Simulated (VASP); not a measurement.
Wanted: the native input for a VASP 6.6.1 run.

- Task: relaxation of cell and atoms
- Functional: PBEsol
- Potentials or basis: VASP PAW PBE potentials, release 64 (Si, O)
- Cutoff: 600 eV
- k mesh: 6 × 6 × 10
- Occupations: fermi-dirac, width 0.02 eV
- Spin: no spin polarisation
- Dipole correction: no
- Further INCAR settings: ALGO = Normal; EDIFF = 1e-07; IBRION = 2; EDIFFG = -0.01; NSW = 80; ISIF = 3

The structure of SiO2 lies in POSCAR:

```
SiO2
1.0
    4.1773000000      0.0000000000      0.0000000000
    0.0000000000      4.1773000000      0.0000000000
    0.0000000000      0.0000000000      2.6652000000
Si O
2 4
Direct
    0.0000000000      0.0000000000      0.0000000000
    0.5000000000      0.5000000000      0.5000000000
    0.3059000000      0.3059000000      0.0000000000
    0.1941000000      0.8059000000      0.5000000000
    0.6941000000      0.6941000000      0.0000000000
    0.8059000000      0.1941000000      0.5000000000
```

The input as run:

INCAR

```
PREC = Accurate ; ENCUT = 600
EDIFF = 1E-7 ; ISMEAR = -1
SIGMA = 0.02 ; LREAL = F
LASPH = T ; NELM = 100
ALGO = Normal ; ISIF = 3
LWAVE = F ; LCHARG = F
GGA = PS ; IBRION = 2
NSW = 80 ; EDIFFG = -0.01
```

KPOINTS

```
regular mesh
0
Gamma
  6 6 10
```

Potentials or basis: VASP PAW PBE potentials, release 64 (Si, O).

Command:

```console
$ cat potpaw_PBE.64/Si/POTCAR potpaw_PBE.64/O/POTCAR > POTCAR
$ mpirun -np 1 vasp_std > vasp.out
```

It gave:

The relaxed volume is 7.86 Å³/atom and the relaxed cell is a = 4.192 Å, b = 4.192 Å, c = 2.682 Å, α = 90.00°, β = 90.00°, γ = 90.00°. The space group after relaxing (to 0.1 Å) is P4_2/mnm (No. 136) and the energy gained by relaxing is 1.6 meV/atom. The ionic steps are 6. The pressure after relaxing is 0.1 GPa and the band gap on the k mesh is 5.34 eV.

Caveat: the PAW data sets were made with another functional, which shifts forces and pressure a little.

It took 77 s on 1 thread of Intel(R) Xeon(R) 6975P-C (Granite Rapids), on a shared host, peak memory 0.2 GiB.
